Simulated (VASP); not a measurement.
Wanted: the native input for a VASP 6.6.1 run.

| Quantity | Value |
| --- | --- |
| Task | single point |
| Functional | PBEsol |
| Potentials or basis | VASP PAW PBE potentials, release 64 (Se, Pt) |
| Cutoff | 400 eV |
| k mesh | 12 × 12 × 1 |
| Occupations | gaussian, width 0.03 eV |
| Spin | no spin polarisation |
| Dipole correction | yes |
| Further INCAR settings | ALGO = Normal; EDIFF = 1e-06; NBANDS = 18; NELMDL = -8 |

The structure of PtSe2 lies in POSCAR:

```
PtSe2
1.0
    3.7300000000      0.0000000000      0.0000000000
   -1.8650000000      3.2302747561      0.0000000000
    0.0000000000      0.0000000000     16.6200000000
Se Pt
2 1
Direct
    0.3333330000      0.6666670000      0.4211793020
    0.6666670000      0.3333330000      0.5788206980
    0.0000000000      0.0000000000      0.5000000000
```

The input as run:

INCAR

```
SYSTEM = PtSe2
PREC = Accurate ; ENCUT = 400
EDIFF = 1E-6 ; ISMEAR = 0
SIGMA = 0.03 ; LREAL = .FALSE.
LASPH = .TRUE. ; NELM = 120
ALGO = Normal ; ISIF = 2
LWAVE = .FALSE. ; LCHARG = .FALSE.
LDIPOL = .TRUE. ; IDIPOL = 3
DIPOL = 0.5 0.5 0.500 ; GGA = PS
NBANDS = 18 ; GGA_COMPAT = .FALSE.
NELMDL = -8
```

KPOINTS

```
Automatic mesh
0
G
  12 12 1
  0 0 0
```

Potentials or basis: VASP PAW PBE potentials, release 64 (Se, Pt).

Command:

```bash
$ cat potpaw_PBE.64/Se/POTCAR potpaw_PBE.64/Pt/POTCAR > POTCAR
$ mpirun -np 1 vasp_std > vasp.out
```

Results of the run:

```
Largest force          : 0.359 eV/Å
Band gap on the k mesh : 1.37 eV (least direct gap 1.59 eV)
```

Caveat: the PAW data sets were made with another functional, which shifts forces and pressure a little; spin-orbit coupling is left out, which moves the levels of the heavy elements.

It took 84 s on 1 thread of Intel(R) Xeon(R) Processor (Emerald Rapids), with other jobs on the host, peak memory 0.25 GiB.
